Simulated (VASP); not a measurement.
Set up this calculation in VASP 6.6.1, as the native input.

| Property | Result |
| --- | --- |
| Task | single point |
| Functional | PBE |
| Dispersion | D3(BJ) |
| Potentials or basis | VASP PAW PBE potentials, release 64 (Mg, O) |
| Cutoff | 520 eV |
| k mesh | 9 × 9 × 1 |
| Occupations | gaussian, width 0.05 eV |
| Spin | no spin polarisation |
| Dipole correction | yes |
| Further INCAR settings | ALGO = Normal; EDIFF = 1e-06; NBANDS = 16; NELMDL = -8 |

The structure of MgO lies in POSCAR:

```
MgO
1.0
    3.2945171183      0.0000000000      0.0000000000
   -1.6472585592      2.8531355176      0.0000000000
    0.0000000000      0.0000000000     17.5000000000
Mg O
2 2
Direct
    0.3333333333      0.6666666667      0.2571428571
    0.6666666667      0.3333333333      0.5257142857
    0.6666666667      0.3333333333      0.2571428571
    0.3333333333      0.6666666667      0.5257142857
```

This cell differs from its parent crystal: layers slid over each other.

These files were run (other wordings do the same):

INCAR

```
PREC     = Accurate       # precision mode
ENCUT    = 520            # plane-wave cutoff, eV
EDIFF    = 1E-6           # SCF threshold, eV
ISMEAR   = 0              # smearing method
SIGMA    = 0.05           # smearing width, eV
LREAL    = F              # projectors in reciprocal space
LASPH    = T              # aspherical terms in the spheres
NELM     = 120            # most SCF steps
ALGO     = Normal         # electronic algorithm
ISIF     = 2              # what is computed and relaxed
LWAVE    = F              # write WAVECAR
LCHARG   = T              # write CHGCAR
LDIPOL   = T            
IDIPOL   = 3            
DIPOL    = 0.5 0.5 0.391
GGA      = PE             # functional
IVDW     = 12             # dispersion correction
LELF     = T              # ELF
LVHAR    = T            
LVACPOTAV= T            
NBANDS   = 16             # bands
GGA_COMPAT= F            
NELMDL   = -8
```

KPOINTS

```
regular mesh
0
Gamma
  9 9 1
```

Potentials or basis: VASP PAW PBE potentials, release 64 (Mg, O).

Run with:

```sh
$ cat potpaw_PBE.64/Mg/POTCAR potpaw_PBE.64/O/POTCAR > POTCAR
$ mpirun -np 1 vasp_std > vasp.out
```

Results of the run:

- Largest force: 0.067 eV/Å
- Band gap on the k mesh: 3.05 eV (least direct gap 3.38 eV)
- Dispersion energy per atom: -0.097 eV

Caveat: the cell differs from its parent crystal (layers slid over each other).

Wall time 50 s on 1 thread of Intel Xeon 8481C, on a shared host, peak memory 0.32 GiB.
